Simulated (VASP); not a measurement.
# NiO2 (P-3m1) in VASP: notebook, part 3 of 3

VASP 6.6.1. Earlier steps stand in the parts before.

## 5. Single point, PBEsol

This run uses another cell than the first one, of the same volume but with other edges.

INCAR

```
SYSTEM = NiO2
PREC = Accurate
ENCUT = 700
EDIFF = 1E-6
ISMEAR = 0
SIGMA = 0.05
LREAL = .False.
LASPH = .True.
NELM = 120
ALGO = Normal
ISIF = 2
LWAVE = .False.
LCHARG = .False.
GGA = PS
NBANDS = 22
GGA_COMPAT = .False.
```

KPOINTS

```
Automatic mesh
0
Gamma
  12 12 6
  0 0 0
```

POSCAR

```
NiO2
1.0
    2.7839850047      0.0000000000      0.0000000000
   -1.3919925024      2.4110017378      0.0000000000
    0.0000000000      0.0000000000      4.9726140668
Ni O
1 2
Direct
    0.0000000000      0.0000000000      0.5000000000
    0.6666666667      0.3333333333      0.6625222406
    0.3333333333      0.6666666667      0.3374777594
```

Potentials or basis: VASP PAW PBE potentials, release 64 (Ni_sv_GW, O).

Started as:

```bash
> cat potpaw_PBE.64/Ni_sv_GW/POTCAR potpaw_PBE.64/O/POTCAR > POTCAR
> mpirun -np 1 vasp_std > vasp.out
```

OUTCAR:

```text
SYSTEM = NiO2
   PREC = Accurate
   ENCUT = 700
   EDIFF = 1E-6
   ISMEAR = 0
   LREAL = .False.
   LASPH = .True.
   NELM = 120
   ISIF = 2
   GGA = PS

 ion  position               nearest neighbor table
   1  0.000  0.000  0.500-   2 1.80   3 1.80   2 1.80   3 1.80   2 1.80   3 1.80
   2  0.667  0.333  0.663-   1 1.80   1 1.80   1 1.80
   3  0.333  0.667  0.337-   1 1.80   1 1.80   1 1.80

  LATTYP: Found a hexagonal cell.
 ALAT       =     2.7839850047
 C/A-ratio  =     1.7861497308

  Lattice vectors:

 A1 = (   2.7839850047,   0.0000000000,   0.0000000000)
 A2 = (  -1.3919925024,   2.4110017378,   0.0000000000)
 A3 = (   0.0000000000,   0.0000000000,   4.9726140668)

Analysis of symmetry for initial positions (statically):
=====================================================================
 Subroutine PRICEL returns:
 Original cell was already a primitive cell.

 Routine SETGRP: Setting up the symmetry group for a
 hexagonal supercell.

 Subroutine GETGRP returns: Found 12 space group operations
 (whereof 12 operations were pure point group operations)
 out of a pool of 24 trial point group operations.

The static configuration has the point symmetry D_3d.

Analysis of symmetry for dynamics (positions and initial velocities):
=====================================================================
 Subroutine PRICEL returns:
 Original cell was already a primitive cell.

 Routine SETGRP: Setting up the symmetry group for a
 hexagonal supercell.

 Subroutine GETGRP returns: Found 12 space group operations
 (whereof 12 operations were pure point group operations)
 out of a pool of 24 trial point group operations.

The dynamic configuration has the point symmetry D_3d.

 Subroutine INISYM returns: Found 12 space group operations
 (whereof 12 operations are pure point group operations),
 and found     1 'primitive' translations

[... 111 lines left out ...]
   ISMEAR =     0;   SIGMA  =   0.05  broadening in eV -4-tet -1-fermi 0-gaus
   EFERMI_NEDOS =   21; number of points for ismear=-14 and -15
   IALGO  =     38    algorithm
   IMIX   =      4    mixing-type and parameters
     AMIX     =   0.40;   BMIX     =  1.00
     AMIX_MAG =   1.60;   BMIX_MAG =  1.00
  volume/ion in A,a.u.               =      11.13        75.08
  Fermi-wavevector in a.u.,A,eV,Ry     =   1.579909  2.985596 33.961690  2.496114
  Thomas-Fermi vector in A             =   2.680217
   LORBIT       =      0    0 simple, 1 ext, 2 COOP (PROOUT), +10 PAW based schemes
   GGA     = PS    functional components
   LHFCALC =     F    Hartree Fock is set to
   AEXX    =    0.0000 exact exchange contribution
   IVDW    =     0    specifies the selected vdW correction
   LEPSILON=     F    determine dielectric tensor
   LRPA    =     F    only Hartree local field effects (RPA)
 non-spin polarized calculation
 Gauss-broadening in eV      SIGMA  =   0.05
  energy-cutoff  :      700.00
  volume of cell :       33.38
 maximum number of plane-waves:      1443
   NGX = 13   NGY = 13   NGZ = 21

 number of electron      30.0000009 magnetization

 Free energy of the ion-electron system (eV)
  ---------------------------------------------------
  ext. energy  EPLUGINS =         0.00000000
  ---------------------------------------------------
  free energy    TOTEN  =       -19.45169767 eV

  energy without entropy =      -19.45169767  energy(sigma->0) =      -19.45169767

 E-fermi :   2.3884     XC(G=0): -10.4372

 val. band max:        1.8491039416   @ k =   0.0833   0.0000   0.5000
 cond. band min:       2.8884210693   @ k =   0.3333   0.0000   0.3333
 fundamental gap:      1.0393171276
 Fermi energy:         2.3884061895

 k-point     1 :       0.0000    0.0000    0.0000
  band No.  band energies     occupation
      1    -102.4849      2.00000
      2     -63.1594      2.00000
      3     -63.1594      2.00000
      4     -62.6266      2.00000
      5     -19.0441      2.00000
      6     -15.4707      2.00000
[... 589 lines left out ...]
     21      19.2964      0.00000
     22      21.3265      0.00000

 [... further k-points ...]

------------------------ aborting loop because EDIFF is reached ----------------------------------------

  FORCE on cell =-STRESS in cart. coord.  units (eV):
  Direction    XX          YY          ZZ          XY          YZ          ZX
  --------------------------------------------------------------------------------------
  -------------------------------------------------------------------------------------
  Total        3.9849472      3.9849472      4.1254191     -0.0000000     -0.0000000      0.0000000
  in kB      191.2863505    191.2863505    198.0293172     -0.0000000     -0.0000000      0.0000000
  external PRESSURE =     193.5340061 kB  Pullay stress =       0.0000000 kB

 VOLUME and BASIS-vectors are now :
 -----------------------------------------------------------------------------
  energy-cutoff  :      700.00
  volume of cell :       33.38
      direct lattice vectors                 reciprocal lattice vectors
     2.783985005  0.000000000  0.000000000     0.359197337  0.207382679  0.000000000
    -1.391992502  2.411001738  0.000000000     0.000000000  0.414765358  0.000000000
     0.000000000  0.000000000  4.972614067     0.000000000  0.000000000  0.201101470

 POSITION                                       TOTAL-FORCE (eV/Angst)
 -----------------------------------------------------------------------------------
      0.00000      0.00000      2.48631         0.000000      0.000000      0.000000
      1.39199      0.80367      3.29447         0.000000     -0.000000      2.715042
     -0.00000      1.60733      1.67815        -0.000000      0.000000     -2.715042
 -----------------------------------------------------------------------------------
    total drift:                                0.000000     -0.000000      0.000000

  FREE ENERGIE OF THE ION-ELECTRON SYSTEM (eV)
  ---------------------------------------------------
  free  energy   TOTEN  =       -19.4516976722 eV

  energy  without entropy=      -19.4516976722  energy(sigma->0) =      -19.45169767
```

stdout:

```text
POSCAR found type information on POSCAR NiO
 POSCAR found :  2 types and       3 ions
 scaLAPACK will be used
 -----------------------------------------------------------------------------
|                                                                             |
|                                                                             |
|     You enforced a specific xc type in the INCAR file but a different       |
|     I HOPE YOU KNOW WHAT YOU ARE DOING!                                     |
|                                                                             |
 -----------------------------------------------------------------------------

 LDA part: xc-table for (Slater+PW92), standard interpolation
 POSCAR, INCAR and KPOINTS ok, starting setup
 FFT: planning ... GRIDC
 FFT: planning ... GRID_SOFT
 FFT: planning ... GRID
 WAVECAR not read
 entering main loop
```

Wall time 2.8 min (1 thread of AMD EPYC 7R13 (Zen 3), shared host); peak memory 0.25 GiB.

Results:

* Free energy: -19.4517 eV
* Pressure: 19.4 GPa
* Largest force: 2.715 eV/Å
* Band gap on the k mesh: 1.04 eV (least direct gap 1.55 eV)

Forces on the atoms (eV/Å):
```
Ni   0.000  0.000  0.000
O    0.000  0.000  2.715
O    0.000  0.000 -2.715
```

Levels at points of the mesh, in eV from the valence-band top:
| k point | band 13 | band 14 | band 15 | band 16 | band 17 | band 18 |
| --- | --- | --- | --- | --- | --- | --- |
| (0.00, 0.00, 0.00) | -1.62 | -1.58 | -0.16 | 2.51 | 2.51 | 7.21 |
| (0.50, 0.00, 0.00) | -2.08 | -2.03 | -1.16 | 1.50 | 2.45 | 12.43 |
| (0.00, 0.00, 0.50) | -1.62 | -1.62 | 0.00 | 2.52 | 2.52 | 8.64 |
| (0.50, 0.00, 0.50) | -2.08 | -1.81 | -1.20 | 1.49 | 2.43 | 11.44 |

Caveat: the cell stands under pressure; the PAW data sets were made with another functional, which shifts forces and pressure a little; the run has no spin polarisation. A k mesh can miss the band edges.

## 6. Single point, PBEsol

This run uses another cell than the first one, of the same volume but with other edges.

INCAR

```
PREC = Accurate
ENCUT = 700
EDIFF = 1E-6
ISMEAR = 0
SIGMA = 0.05
LREAL = False
LASPH = True
NELM = 120
ALGO = Normal
ISIF = 2
LWAVE = False
LCHARG = False
GGA = PS
NBANDS = 22
GGA_COMPAT = False
```

KPOINTS

```
Automatic mesh
0
Gamma
  12 12 6
```

POSCAR

```
NiO2
1.0
    2.7656549825      0.0000000000      0.0000000000
   -1.3828274913      2.3951274729      0.0000000000
    0.0000000000      0.0000000000      5.0387468126
Ni O
1 2
Direct
    0.0000000000      0.0000000000      0.5000000000
    0.6666666667      0.3333333333      0.6750910825
    0.3333333333      0.6666666667      0.3249089175
```

Potentials or basis: VASP PAW PBE potentials, release 64 (Ni_sv_GW, O).

Started as:

```bash
> cat potpaw_PBE.64/Ni_sv_GW/POTCAR potpaw_PBE.64/O/POTCAR > POTCAR
> mpirun -np 1 vasp_std > vasp.out
```

Wall time 67 s (1 thread of AMD EPYC 9R45 (Zen 5), shared host); peak memory 0.24 GiB.

It converged, with:

```yaml
Free_energy: -19.7030 eV
Pressure: 10.5 GPa
Largest_force: 1.278 eV/Å
Band_gap_on_the_k_mesh: 1.12 eV (least direct gap 1.46 eV)
```

Forces on the atoms (eV/Å):
```
Ni   0.000  0.000  0.000
O    0.000  0.000  1.278
O    0.000  0.000 -1.278
```

Stress tensor (GPa, compression positive):
```
10.88  0.00  0.00
 0.00 10.88  0.00
 0.00  0.00  9.84
```

Levels at points of the mesh, in eV from the valence-band top:
```
           k point  band 11  band 12  band 13  band 14  band 15  band 16  band 17  band 18  band 19  band 20
(0.00, 0.00, 0.00)    -2.35    -1.32    -1.32    -1.30    -0.22     2.48     2.48     7.50    11.10    13.57
(0.50, 0.00, 0.00)    -3.29    -2.06    -1.97    -1.81    -1.10     1.67     2.38    12.56    13.09    13.91
(0.00, 0.00, 0.50)    -2.35    -1.96    -1.33    -1.33    -0.04     2.49     2.49     9.12    10.02    12.51
(0.50, 0.00, 0.50)    -3.27    -1.97    -1.82    -1.82    -1.14     1.67     2.35    11.80    12.91    14.56
```

Caveat: the cell stands under pressure; the PAW data sets were made with another functional, which shifts forces and pressure a little; the run has no spin polarisation. Spin polarisation is off, so any magnetic state and its effect on volume and gap are missing.

## 7. The runs side by side

| cell | gap on the mesh (eV) | pressure (GPa) | largest force (eV/Å) |
| --- | --- | --- | --- |
| a = 2.862, b = 2.862, c = 4.704 Å, angles 90.0, 90.0, 120.0°, 3 atoms, atomic positions A | 0.89 | -4.6 | 0.29 |
| a = 2.803, b = 2.803, c = 4.906 Å, angles 90.0, 90.0, 120.0°, 3 atoms, atomic positions B | 0.97 | 17.5 | 2.70 |
| a = 2.822, b = 2.822, c = 4.839 Å, angles 90.0, 90.0, 120.0°, 3 atoms, atomic positions A | 0.98 | -2.2 | 0.18 |
| a = 2.784, b = 2.784, c = 4.973 Å, angles 90.0, 90.0, 120.0°, 3 atoms, atomic positions B | 1.04 | 19.4 | 2.72 |
| a = 2.766, b = 2.766, c = 5.039 Å, angles 90.0, 90.0, 120.0°, 3 atoms, atomic positions C | 1.12 | 10.5 | 1.28 |

Alike in all rows: task single point; level PBEsol; potentials or basis VASP PAW PBE potentials, release 64 (Ni_sv_GW, O); no spin polarisation; k mesh 12 × 12 × 6; cutoff (eV) 700; smearing gaussian 0.05 eV.

Caveats: the PAW data sets were made with another functional, which shifts forces and pressure a little; the run has no spin polarisation; the cell stands under pressure (at least some runs); the stress differs along the axes, from -8 to 2 GPa (at least some runs).

Absolute energies hang on the potentials; compare differences alone.
